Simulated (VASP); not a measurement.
Input of a VASP 6.6.1 run:

Contents of INCAR:

```
PREC = Accurate
ENCUT = 520
EDIFF = 1E-7
ISMEAR = 0
SIGMA = 0.2
LREAL = False
LASPH = True
NELM = 100
ALGO = Normal
ISIF = 2
LWAVE = False
LCHARG = False
GGA = PE
NBANDS = 41
```

Contents of KPOINTS:

```
regular mesh
0
Gamma
  4 4 3
```

File POSCAR:

```
Mg3TiCu4
1.0
    5.9064363258      0.0000000000      0.0000000000
    0.0000000000      5.9064363258      0.0000000000
    0.0000000000      0.0000000000      3.5537921212
Mg Ti Cu
3 1 4
Direct
    0.0000000000      0.0000000000      0.7115733324
    0.5000000000      0.0000000000      0.7115996327
    0.0000000000      0.5000000000      0.7115996327
    0.5000000000      0.5000000000      0.7106132449
    0.7357970686      0.7357970686      0.2110934243
    0.2642029314      0.2642029314      0.2110934243
    0.2642029314      0.7357970686      0.2110934243
    0.7357970686      0.2642029314      0.2110934243
```

Potentials or basis: VASP PAW PBE potentials, release 64 (Mg, Ti_sv, Cu).

Run with:

```bash
$ cat potpaw_PBE.64/Mg/POTCAR potpaw_PBE.64/Ti_sv/POTCAR potpaw_PBE.64/Cu/POTCAR > POTCAR
$ mpirun -np 1 vasp_std > vasp.out
```

(1) Predict the band gap on the k mesh.

(2) Predict the pressure.

(3) Predict the largest force.

## Answers

(1) zero (bands 31 and 32 overlap by 1.16 eV).

(2) 0.5 GPa.

(3) 0.012 eV/Å.

Caveat: the k points lie up to 0.59 Å⁻¹ apart, too coarse for converged energies and pressures of a metal.

Run time: the PBE single point behind this (8 atoms in its input) took 38 s (wall time) on one MPI rank of Intel Xeon 6975P-C (Granite Rapids). The host was shared with other jobs.
